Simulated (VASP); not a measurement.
**CdO3: single point with PBE**

CdO3:

```xyz
4
Lattice="3.9555 0.0000 0.0000 -1.9777 3.4255 0.0000 0.0000 0.0000 4.1754" Properties=species:S:1:pos:R:3 pbc="T T T"
Cd    0.0000    0.0000    2.0877
O     0.0000    2.2837    2.0877
O     1.9777    1.1418    2.0877
O     0.0000    0.0000    0.0000
```

The cell was generated, and may not be a known phase.

* Program: VASP 6.6.1
* Task: single point
* Functional: PBE
* Potentials or basis: VASP PAW PBE potentials, release 64 (Cd, O)
* Cutoff: 600 eV
* k mesh: 6 × 6 × 4
* Occupations: gaussian, width 0.2 eV
* Spin: no spin polarisation
* Dipole correction: no
* Further INCAR settings: ALGO = Normal; EDIFF = 1e-06; NBANDS = 23

| Property | Result |
| --- | --- |
| Pressure | 1.3 GPa |
| Band gap on the k mesh | zero (bands 15 and 16 overlap by 0.58 eV) |

Stress tensor (GPa, compression positive):
```
1.10 0.00 0.00
0.00 1.10 0.00
0.00 0.00 1.62
```

Levels at points of the mesh, in eV from the Fermi level:
```tsv
k point	band 11	band 12	band 13	band 14	band 15	band 16	band 17	band 18	band 19	band 20
(0.00, 0.00, 0.00)	-1.44	-1.30	-1.30	-0.91	0.06	0.06	0.11	5.29	10.38	14.21
(0.50, 0.00, 0.00)	-2.42	-1.23	-0.86	-0.48	-0.39	-0.38	1.00	7.72	10.93	12.44
(0.00, 0.00, 0.50)	-1.43	-0.97	-0.83	-0.83	-0.01	-0.01	0.03	8.27	9.87	13.33
(0.50, 0.00, 0.50)	-1.40	-0.77	-0.75	-0.10	0.16	0.73	1.00	9.84	10.89	11.77
```

Wall time 24 s on 1 thread of Intel Xeon 8481C, with other jobs on the host, peak memory 0.19 GiB.

Caveat: the k points lie up to 0.38 Å⁻¹ apart, too coarse for converged energies and pressures of a metal; semilocal functionals underestimate gaps, and a narrow one can read as zero.
